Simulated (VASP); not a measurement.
Ru6F: single point with PBE

System: Ru6F, a slab with vacuum.

```
Ru F
1.0
     2.71980    0.00000    0.00000
     0.00000    4.29666    0.00000
     0.00000    0.00000   20.83834
Ru F
6 1
Direct
  0.00000 0.75000 0.19195
  0.50000 0.25000 0.22963
  0.50000 0.75000 0.30499
  0.00000 0.25000 0.34074
  0.00000 0.75000 0.41686
  0.50000 0.25000 0.44813
  0.83333 0.55000 0.51373
```

```yaml
Program: VASP 6.6.1
Task: single point
Functional: PBE
Potentials_or_basis: VASP PAW PBE potentials, release 64 (Ru_pv, F)
Cutoff: 520 eV
k_mesh: 10 × 6 × 1
Occupations: gaussian, width 0.1 eV
Spin: no spin polarisation
```

The largest force is 0.829 eV/Å and the band gap on the k mesh is zero (an odd number of electrons rules out a gap without spin polarisation).

Forces in eV/Å, atoms in the order of the input:
```
Ru   0.025 -0.009  0.829
Ru  -0.028  0.005 -0.530
Ru  -0.041  0.032 -0.157
Ru  -0.029 -0.090 -0.118
Ru  -0.016  0.569 -0.331
Ru   0.124 -0.675  0.265
F   -0.035  0.168  0.042
```

Levels at points of the mesh, in eV from the Fermi level:
| k point | band 43 | band 44 | band 45 | band 46 | band 47 | band 48 | band 49 | band 50 |
| --- | --- | --- | --- | --- | --- | --- | --- | --- |
| (0.00, 0.00, 0.00) | -1.23 | -1.14 | -0.84 | -0.51 | -0.45 | -0.08 | 0.04 | 0.96 |
| (0.50, 0.00, 0.00) | -0.01 | 0.16 | 0.27 | 0.72 | 1.05 | 1.28 | 1.32 | 1.45 |
| (0.00, 0.50, 0.00) | -0.96 | -0.73 | -0.34 | 0.07 | 0.26 | 0.39 | 0.41 | 0.59 |
| (0.50, 0.50, 0.00) | 0.11 | 0.28 | 0.49 | 0.84 | 1.13 | 1.27 | 1.37 | 1.51 |

Run time: 6.2 min on 1 thread of Intel(R) Xeon(R) 6975P-C (Granite Rapids), on a shared host, peak memory 0.49 GiB.
